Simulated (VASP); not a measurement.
# NbN in VASP: further runs

NbN is run at these levels: PBE; tasks: single point.

Program: VASP 6.6.1. These are calculated values, not measurements. Logs are shortened: lines on timing, memory, paths and dates and some standing lists are left out, and cuts for length are marked.

## 1. The cell of the first run

The cell holds a slab with vacuum, 40 atoms: a = 13.265 Å, b = 4.422 Å, c = 18.632 Å, α = 90.00°, β = 90.00°, γ = 90.00°.

## 2. Single point, PBE

INCAR reads:

```
PREC     = Accurate       # precision mode
ENCUT    = 520            # plane-wave cutoff, eV
EDIFF    = 1E-7           # SCF threshold, eV
ISMEAR   = 0              # smearing method
SIGMA    = 0.1            # smearing width, eV
LREAL    = Auto         
LASPH    = True           # aspherical terms in the spheres
NELM     = 80             # most SCF steps
ALGO     = Normal         # electronic algorithm
ISIF     = 2              # what is computed and relaxed
LWAVE    = False          # write WAVECAR
LCHARG   = False          # write CHGCAR
LDIPOL   = True         
IDIPOL   = 3            
DIPOL    = 0.5 0.5 0.221
GGA      = PE             # functional
NBANDS   = 206            # bands
LUSENCCL = False
```

KPOINTS reads:

```
Automatic mesh
0
Gamma
  3 8 1
```

POSCAR reads:

```
NbN
1.0
   13.2646291947      0.0000000000      0.0000000000
    0.0000000000      4.4215430649      0.0000000000
    0.0000000000      0.0000000000     18.6323145973
Nb N
20 20
Direct
    0.1666666667      0.0000000000      0.0805052959
    0.1545113324      0.5000000000      0.1949343753
    0.0121553343      0.0000000000      0.1949343753
    0.0000000000      0.5000000000      0.0805052959
    0.5000000000      0.0000000000      0.0805052959
    0.4918439050      0.5000000000      0.1976587147
    0.3419500346      0.0000000000      0.1971647658
    0.3333333333      0.5000000000      0.0805052959
    0.8333333333      0.0000000000      0.0805052959
    0.8247166321      0.5000000000      0.1971647658
    0.6748227616      0.0000000000      0.1976587147
    0.6666666667      0.5000000000      0.0805052959
    0.1847001674      0.0000000000      0.3202566361
   -0.0180335008      0.5000000000      0.3202566361
    0.5003711650      0.0000000000      0.3076284799
    0.3447778996      0.5000000000      0.3076788570
    0.8218887671      0.0000000000      0.3076788570
    0.6662955016      0.5000000000      0.3076284799
    0.1546151593      0.5000000000      0.4230194499
    0.0120515073      0.0000000000      0.4230194499
    0.0000000000      0.0000000000      0.0805052959
   -0.0114449371      0.5000000000      0.1960888408
    0.1781116038      0.0000000000      0.1960888408
    0.1666666667      0.5000000000      0.0805052959
    0.3333333333      0.0000000000      0.0805052959
    0.3216740280      0.5000000000      0.1940156676
    0.5113760153      0.0000000000      0.1953393141
    0.5000000000      0.5000000000      0.0805052959
    0.6666666667      0.0000000000      0.0805052959
    0.6552906514      0.5000000000      0.1953393141
    0.8449926387      0.0000000000      0.1940156676
    0.8333333333      0.5000000000      0.0805052959
   -0.0009145818      0.0000000000      0.3138767526
    0.1675812485      0.5000000000      0.3138767526
    0.3414886730      0.0000000000      0.3224344735
    0.5045014826      0.5000000000      0.3247801795
    0.6621651840      0.0000000000      0.3247801795
    0.8251779936      0.5000000000      0.3224344735
    0.0012492558      0.5000000000      0.4368928995
    0.1654174109      0.0000000000      0.4368928995
```

Potentials or basis: VASP PAW PBE potentials, release 64 (Nb_sv, N).

Run with:

```
> cat potpaw_PBE.64/Nb_sv/POTCAR potpaw_PBE.64/N/POTCAR > POTCAR
> mpirun -np 1 vasp_std > vasp.out
```

OUTCAR:

```text
PREC = Accurate
   ENCUT = 520
   EDIFF = 1E-7
   ISMEAR = 0
   LREAL = Auto
   LASPH = True
   NELM = 80
   ISIF = 2
   GGA = PE

 ion  position               nearest neighbor table
   1  0.167  0.000  0.081-  23 2.16  25 2.21  24 2.21  24 2.21  21 2.21   3 2.96
   2  0.155  0.500  0.195-  24 2.14  22 2.20  26 2.22  34 2.22  23 2.23  23 2.23   3 2.91   3 2.91
                             4 2.96
   3  0.012  0.000  0.195-  21 2.14  23 2.20  31 2.22  33 2.22  22 2.23  22 2.23   2 2.91   2 2.91
                             1 2.96
   4  0.000  0.500  0.081-  22 2.16  21 2.21  21 2.21  32 2.21  24 2.21   2 2.96
   5  0.500  0.000  0.081-  27 2.14  28 2.21  28 2.21  29 2.21  25 2.21   7 3.02
   6  0.492  0.500  0.198-  30 2.17  28 2.19  27 2.23  27 2.23  26 2.26  36 2.37  16 2.83   7 2.97
                             7 2.97  15 3.02  15 3.02   8 3.03
   7  0.342  0.000  0.197-  23 2.17  25 2.18  26 2.23  26 2.23  27 2.25  35 2.33  15 2.94   6 2.97
                             6 2.97   5 3.02  16 3.02  16 3.02
   8  0.333  0.500  0.081-  26 2.12  24 2.21  25 2.21  25 2.21  28 2.21   6 3.03
   9  0.833  0.000  0.081-  31 2.12  29 2.21  32 2.21  32 2.21  21 2.21  11 3.03
  10  0.825  0.500  0.197-  22 2.17  32 2.18  31 2.23  31 2.23  30 2.25  38 2.33  18 2.94  11 2.97
                            11 2.97  12 3.02  17 3.02  17 3.02
  11  0.675  0.000  0.198-  27 2.17  29 2.19  30 2.23  30 2.23  31 2.26  37 2.37  17 2.83  10 2.97
                            10 2.97  18 3.02  18 3.02   9 3.03
[... 20 lines left out ...]
  24  0.167  0.500  0.081-   2 2.14   8 2.21   1 2.21   1 2.21   4 2.21
  25  0.333  0.000  0.081-   7 2.18   1 2.21   8 2.21   8 2.21   5 2.21
  26  0.322  0.500  0.194-   8 2.12  16 2.14   2 2.22   7 2.23   7 2.23   6 2.26
  27  0.511  0.000  0.195-  15 2.10   5 2.14  11 2.17   6 2.23   6 2.23   7 2.25
  28  0.500  0.500  0.081-   6 2.19   5 2.21   5 2.21  12 2.21   8 2.21
  29  0.667  0.000  0.081-  11 2.19   9 2.21  12 2.21  12 2.21   5 2.21
  30  0.655  0.500  0.195-  18 2.10  12 2.14   6 2.17  11 2.23  11 2.23  10 2.25
  31  0.845  0.000  0.194-   9 2.12  17 2.14   3 2.22  10 2.23  10 2.23  11 2.26
  32  0.833  0.500  0.081-  10 2.18  12 2.21   9 2.21   9 2.21   4 2.21
  33  0.999  0.000  0.314-  20 2.04   3 2.22  14 2.23  14 2.23  17 2.35
  34  0.168  0.500  0.314-  19 2.04   2 2.22  13 2.23  13 2.23  16 2.35
  35  0.341  0.000  0.322-  13 2.08  15 2.13  16 2.23  16 2.23   7 2.33
  36  0.505  0.500  0.325-  16 2.14  18 2.17  15 2.23  15 2.23   6 2.37
  37  0.662  0.000  0.325-  17 2.14  15 2.17  18 2.23  18 2.23  11 2.37
  38  0.825  0.500  0.322-  14 2.08  18 2.13  17 2.23  17 2.23  10 2.33
  39  0.001  0.500  0.437-  19 2.05  14 2.19  20 2.23  20 2.23
  40  0.165  0.000  0.437-  20 2.05  13 2.19  19 2.23  19 2.23

  LATTYP: Found a simple orthorhombic cell.
 ALAT       =     4.4215430649
 B/A-ratio  =     3.0000000000
 C/A-ratio  =     4.2139846483

  Lattice vectors:

 A1 = (   0.0000000000,  -4.4215430649,   0.0000000000)
 A2 = (  13.2646291947,   0.0000000000,   0.0000000000)
 A3 = (   0.0000000000,   0.0000000000,  18.6323145973)

Analysis of symmetry for initial positions (statically):
=====================================================================
 Subroutine PRICEL returns:
 Original cell was already a primitive cell.

 Routine SETGRP: Setting up the symmetry group for a
 simple orthorhombic supercell.

 Subroutine GETGRP returns: Found  4 space group operations
 (whereof  2 operations were pure point group operations)
 out of a pool of  8 trial point group operations.

The static configuration has the point symmetry C_1h.
 The point group associated with its full space group is C_2v.

Analysis of symmetry for dynamics (positions and initial velocities):
=====================================================================
 Subroutine PRICEL returns:
 Original cell was already a primitive cell.

 Routine SETGRP: Setting up the symmetry group for a
 simple orthorhombic supercell.

 Subroutine GETGRP returns: Found  4 space group operations
 (whereof  2 operations were pure point group operations)
 out of a pool of  8 trial point group operations.

The dynamic configuration has the point symmetry C_1h.
 The point group associated with its full space group is C_2v.

 Subroutine INISYM returns: Found  4 space group operations
 (whereof  2 operations are pure point group operations),
 and found     1 'primitive' translations

----------------------------------------------------------------------------------------

                                     Primitive cell

  volume of cell :    1092.7877

[... 111 lines left out ...]
  Shift w.r.t. Gamma in fractional coordinates (k-lattice)
     0.000000000  0.000000000  0.000000000

 Subroutine IBZKPT returns following result:
 ===========================================

 Found     10 irreducible k-points:

 Following reciprocal coordinates:
            Coordinates               Weight
  0.000000  0.000000  0.000000      1.000000
  0.333333  0.000000  0.000000      2.000000
  0.000000  0.125000  0.000000      2.000000
  0.333333  0.125000  0.000000      4.000000
  0.000000  0.250000  0.000000      2.000000
  0.333333  0.250000  0.000000      4.000000
  0.000000  0.375000  0.000000      2.000000
  0.333333  0.375000  0.000000      4.000000
  0.000000  0.500000  0.000000      1.000000
  0.333333  0.500000  0.000000      2.000000
   k-points           NKPTS =     10   k-points in BZ     NKDIM =     10   number of bands    NBANDS=    206
   number of dos      NEDOS =    301   number of ions     NIONS =     40
   total plane-waves  NPLWV = 504000
   dimension x,y,z NGX =   100 NGY =   36 NGZ =  140
   dimension x,y,z NGXF=   200 NGYF=   72 NGZF=  280
   ions per type =              20  20
   NGX,Y,Z   is equivalent  to a cutoff of  12.53, 13.54, 12.49 a.u.
   NGXF,Y,Z  is equivalent  to a cutoff of  25.07, 27.07, 24.98 a.u.
 SYSTEM =  unknown system
   PREC   = accura    normal or accurate (medium, high low for compatibility)
   ISTART =      0    job   : 0-new  1-cont  2-samecut
   ICHARG =      2    charge: 1-file 2-atom 10-const
   ISPIN  =      1    spin polarized calculation?
   LNONCOLLINEAR =      F non collinear calculations
   LSORBIT =      F    spin-orbit coupling
   LASPH  =      T    aspherical Exc in radial PAW
   ENCUT  =  520.0 eV  38.22 Ry    6.18 a.u.  24.66  8.22 34.64*2*pi/ulx,y,z
   NELM   =     80;   NELMIN=  2; NELMDL= -5     # of ELM steps
   EDIFF  = 0.1E-06   stopping-criterion for ELM
   LREAL  =      T    real-space projection
   EDIFFG = 0.1E-05   stopping-criterion for IOM
   NSW    =      0    number of steps for IOM
   IBRION =     -1    ionic relax: 0-MD 1-quasi-New 2-CG
   NFREE  =      0    steps in history (QN), initial steepest desc. (CG)
   ISIF   =      2    stress and relaxation
   ISYM   =      2    0-nonsym 1-usesym 2-fastsym
   POTIM  = 0.5000    time-step for ionic-motion
   TEBEG  =    0.0;   TEEND  =   0.0 temperature during run
   PSTRESS=    0.0 pullay stress
   NELECT =     360.0000    total number of electrons
   NUPDOWN=      -1.0000    fix difference up-down
   EMIN   =  10.00;   EMAX   =-10.00  energy-range for DOS
   EFERMI =   0.00;   METHOD = LEGACY
   ISMEAR =     0;   SIGMA  =   0.10  broadening in eV -4-tet -1-fermi 0-gaus
   EFERMI_NEDOS =   21; number of points for ismear=-14 and -15
   IALGO  =     38    algorithm
   IMIX   =      4    mixing-type and parameters
     AMIX     =   0.40;   BMIX     =  1.00
     AMIX_MAG =   1.60;   BMIX_MAG =  1.00
  volume/ion in A,a.u.               =      27.32       184.36
  Fermi-wavevector in a.u.,A,eV,Ry     =   1.130656  2.136630 17.393449  1.278382
  Thomas-Fermi vector in A             =   2.267353
   LORBIT       =      0    0 simple, 1 ext, 2 COOP (PROOUT), +10 PAW based schemes
   GGA     = PE    functional components
   LHFCALC =     F    Hartree Fock is set to
   AEXX    =    0.0000 exact exchange contribution
   IVDW    =     0    specifies the selected vdW correction
   LEPSILON=     F    determine dielectric tensor
   LRPA    =     F    only Hartree local field effects (RPA)
 non-spin polarized calculation
 Gauss-broadening in eV      SIGMA  =   0.10
  energy-cutoff  :      520.00
  volume of cell :     1092.79
 maximum number of plane-waves:     29504
 NGX is ok and might be reduce to    98

 dipolmoment           0.000000      0.000000     -1.827249 electrons x Angstroem

 number of electron     360.0000005 magnetization

 dipolmoment           0.000000      0.000000      0.041956 electrons x Angstroem

 Free energy of the ion-electron system (eV)
  ---------------------------------------------------
  ext. energy  EPLUGINS =         0.00000000
  ---------------------------------------------------
  free energy    TOTEN  =      -399.80112331 eV

  energy without entropy =     -399.67889165  energy(sigma->0) =     -399.74000748

 E-fermi :   3.3232     XC(G=0):  -6.3753

 val. band max:        3.3176682513   @ k =   0.0000   0.3750   0.0000
 cond. band min:       3.3294288240   @ k =   0.3333   0.3750   0.0000
 fundamental gap:      0.0117605726
 Fermi energy:         3.3231901918

 k-point     1 :       0.0000    0.0000    0.0000
  band No.  band energies     occupation
      1     -53.0089      2.00000
      2     -53.0061      2.00000
      3     -52.9191      2.00000
      4     -52.8793      2.00000
      5     -52.8634      2.00000
      6     -52.8253      2.00000
[... 1939 lines left out ...]
    191       4.3990      0.00000
    192       4.3990      0.00000
 [bands above 192 left out]

------------------------ aborting loop because EDIFF is reached ----------------------------------------

 vacuum level on the upper side and lower side of the slab       (xc-potential included)        -0.305        -0.429

  FORCE on cell =-STRESS in cart. coord.  units (eV):
  Direction    XX          YY          ZZ          XY          YZ          ZX
  --------------------------------------------------------------------------------------
  -------------------------------------------------------------------------------------
  Total      -17.3267944    -53.9280220     -1.2492248      0.0000000      0.0000000      0.0000000
  in kB      -25.4034688    -79.0659132     -1.8315358      0.0000000      0.0000000      0.0000000
  external PRESSURE =     -35.4336393 kB  Pullay stress =       0.0000000 kB

 VOLUME and BASIS-vectors are now :
 -----------------------------------------------------------------------------
  energy-cutoff  :      520.00
  volume of cell :     1092.79
      direct lattice vectors                 reciprocal lattice vectors
    13.264629195  0.000000000  0.000000000     0.075388462  0.000000000  0.000000000
     0.000000000  4.421543065  0.000000000     0.000000000  0.226165387  0.000000000
     0.000000000  0.000000000 18.632314597     0.000000000  0.000000000  0.053670197

 POSITION                                       TOTAL-FORCE (eV/Angst)
 -----------------------------------------------------------------------------------
      2.21077      0.00000      1.50000        -0.065152      0.000000      1.881320
      2.04954      2.21077      3.63208         0.005053      0.000000     -0.001170
      0.16124      0.00000      3.63208        -0.005053      0.000000     -0.001170
      0.00000      2.21077      1.50000         0.065152      0.000000      1.881320
      6.63231      0.00000      1.50000        -0.214833      0.000000      1.274010
      6.52413      2.21077      3.68284         0.003402      0.000000     -0.006407
[... 32 lines left out ...]
      0.01657      2.21077      8.14033         0.011064      0.000000     -0.019445
      2.19420      0.00000      8.14033        -0.011064      0.000000     -0.019445
 -----------------------------------------------------------------------------------
    total drift:                               -0.000021      0.000005      0.006077

  FREE ENERGIE OF THE ION-ELECTRON SYSTEM (eV)
  ---------------------------------------------------
  free  energy   TOTEN  =      -399.8011233082 eV

  energy  without entropy=     -399.6788916460  energy(sigma->0) =     -399.74000748

 vacuum level on the upper side and lower side of the slab         6.350         6.222
```

Run time: 7.2 min. Hardware: 1 × NVIDIA H100 80GB with 1 thread of Intel Xeon Platinum 8481C at 2.70GHz (Sapphire Rapids), shared host; peak memory 2.6 GiB.

What came out:

```
Free energy            : -399.8011 eV
Largest force          : 1.900 eV/Å
Band gap on the k mesh : zero (bands 180 and 181 overlap by 0.99 eV)
```

Forces in eV/Å, atoms in the order of the input:
```
Nb  -0.065  0.000  1.881
Nb   0.005  0.000 -0.001
Nb  -0.005  0.000 -0.001
Nb   0.065  0.000  1.881
Nb  -0.215  0.000  1.274
Nb   0.003  0.000 -0.006
Nb  -0.010  0.000 -0.003
Nb  -0.025  0.000  1.642
Nb   0.025  0.000  1.642
Nb   0.010  0.000 -0.003
Nb  -0.003  0.000 -0.006
Nb   0.215  0.000  1.274
Nb   0.012  0.000  0.004
Nb  -0.012  0.000  0.004
Nb  -0.006  0.000 -0.007
Nb   0.003  0.000 -0.011
Nb  -0.003  0.000 -0.011
Nb   0.006  0.000 -0.007
Nb  -0.009  0.000 -0.014
Nb   0.009  0.000 -0.014
N   -0.325  0.000 -1.872
N    0.003  0.000  0.000
N   -0.003  0.000  0.000
N    0.325  0.000 -1.872
N   -0.062  0.000 -1.567
N    0.006  0.000 -0.003
N   -0.006  0.000  0.004
N   -0.105  0.000 -1.287
N    0.105  0.000 -1.287
N    0.006  0.000  0.004
N   -0.006  0.000 -0.003
N    0.062  0.000 -1.567
N   -0.003  0.000  0.014
N    0.003  0.000  0.014
N   -0.004  0.000 -0.017
N   -0.005  0.000 -0.013
N    0.005  0.000 -0.013
N    0.004  0.000 -0.017
N    0.011  0.000 -0.019
N   -0.011  0.000 -0.019
```

Levels at points of the mesh, in eV from the Fermi level:
```csv
k point,band 179,band 180,band 181,band 182,band 183,band 184,band 185,band 186
"(0.00, 0.00, 0.00)",-0.82,-0.50,-0.31,-0.25,-0.16,-0.13,-0.09,-0.05
"(0.00, 0.50, 0.00)",0.53,0.53,0.62,0.62,0.77,0.77,0.79,0.79
```

## 3. Single point, PBE

INCAR is that of step 2.

KPOINTS is that of step 2.

POSCAR reads:

```
NbN
1.0
   13.2646291963      0.0000000000      0.0000000000
    0.0000000000      4.4215430654      0.0000000000
    0.0000000000      0.0000000000     18.6323145981
Nb N
20 20
Direct
    0.1666666667      0.0000000000      0.0805052959
    0.1545113298      0.5000000000      0.1949343721
    0.0121553368      0.0000000000      0.1949343721
    0.0000000000      0.5000000000      0.0805052959
    0.5000000000      0.0000000000      0.0805052959
    0.4918439049      0.5000000000      0.1976587136
    0.3419500306      0.0000000000      0.1971647647
    0.3333333333      0.5000000000      0.0805052959
    0.8333333333      0.0000000000      0.0805052959
    0.8247166360      0.5000000000      0.1971647647
    0.6748227617      0.0000000000      0.1976587136
    0.6666666667      0.5000000000      0.0805052959
    0.1847001700      0.0000000000      0.3202566408
   -0.0180335033      0.5000000000      0.3202566408
    0.5003711602      0.0000000000      0.3076284801
    0.3447778931      0.5000000000      0.3076788536
    0.8218887736      0.0000000000      0.3076788536
    0.6662955065      0.5000000000      0.3076284801
    0.1546151580      0.5000000000      0.4230194535
    0.0120515086      0.0000000000      0.4230194535
    0.0000000000      0.0000000000      0.0805052959
   -0.0114449295      0.5000000000      0.1960888534
    0.1781115962      0.0000000000      0.1960888534
    0.1666666667      0.5000000000      0.0805052959
    0.3333333333      0.0000000000      0.0805052959
    0.3216740254      0.5000000000      0.1940156667
    0.5113760086      0.0000000000      0.1953393138
    0.5000000000      0.5000000000      0.0805052959
    0.6666666667      0.0000000000      0.0805052959
    0.6552906581      0.5000000000      0.1953393138
    0.8449926413      0.0000000000      0.1940156667
    0.8333333333      0.5000000000      0.0805052959
   -0.0009145753      0.0000000000      0.3138767496
    0.1675812419      0.5000000000      0.3138767496
    0.3414886742      0.0000000000      0.3224344695
    0.5045014781      0.5000000000      0.3247801762
    0.6621651886      0.0000000000      0.3247801762
    0.8251779924      0.5000000000      0.3224344695
    0.0012492561      0.5000000000      0.4368929036
    0.1654174105      0.0000000000      0.4368929036
```

Potentials or basis: VASP PAW PBE potentials, release 64 (Nb_sv, N).

Run with:

```
> cat potpaw_PBE.64/Nb_sv/POTCAR potpaw_PBE.64/N/POTCAR > POTCAR
> mpirun -np 1 vasp_std > vasp.out
```

Wall time 6.7 min (1 × NVIDIA H100 80GB with 1 thread of Intel Xeon Platinum 8481C at 2.70GHz (Sapphire Rapids), shared host); peak memory 2.6 GiB.

Results (log left out):

| Item | Value |
| --- | --- |
| Free energy | -399.8011 eV |
| Largest force | 1.900 eV/Å |
| Band gap on the k mesh | zero (bands 180 and 181 overlap by 0.99 eV) |

Forces in eV/Å, atoms in the order of the input:
```
Nb  -0.065  0.000  1.881
Nb   0.005  0.000 -0.001
Nb  -0.005  0.000 -0.001
Nb   0.065  0.000  1.881
Nb  -0.215  0.000  1.274
Nb   0.003  0.000 -0.006
Nb  -0.010  0.000 -0.003
Nb  -0.025  0.000  1.642
Nb   0.025  0.000  1.642
Nb   0.010  0.000 -0.003
Nb  -0.003  0.000 -0.006
Nb   0.215  0.000  1.274
Nb   0.012  0.000  0.004
Nb  -0.012  0.000  0.004
Nb  -0.006  0.000 -0.007
Nb   0.003  0.000 -0.011
Nb  -0.003  0.000 -0.011
Nb   0.006  0.000 -0.007
Nb  -0.009  0.000 -0.014
Nb   0.009  0.000 -0.014
N   -0.325  0.000 -1.872
N    0.003  0.000  0.000
N   -0.003  0.000  0.000
N    0.325  0.000 -1.872
N   -0.062  0.000 -1.567
N    0.006  0.000 -0.003
N   -0.006  0.000  0.004
N   -0.105  0.000 -1.287
N    0.105  0.000 -1.287
N    0.006  0.000  0.004
N   -0.006  0.000 -0.003
N    0.062  0.000 -1.567
N   -0.003  0.000  0.014
N    0.003  0.000  0.014
N   -0.004  0.000 -0.017
N   -0.005  0.000 -0.013
N    0.005  0.000 -0.013
N    0.004  0.000 -0.017
N    0.011  0.000 -0.019
N   -0.011  0.000 -0.019
```

Levels at points of the mesh, in eV from the Fermi level:
| k point | band 178 | band 179 | band 180 | band 181 | band 182 | band 183 | band 184 | band 185 | band 186 | band 187 |
| --- | --- | --- | --- | --- | --- | --- | --- | --- | --- | --- |
| (0.00, 0.00, 0.00) | -0.85 | -0.82 | -0.50 | -0.31 | -0.25 | -0.16 | -0.13 | -0.09 | -0.05 | 0.08 |
| (0.00, 0.50, 0.00) | 0.47 | 0.53 | 0.53 | 0.62 | 0.62 | 0.77 | 0.77 | 0.79 | 0.79 | 0.90 |
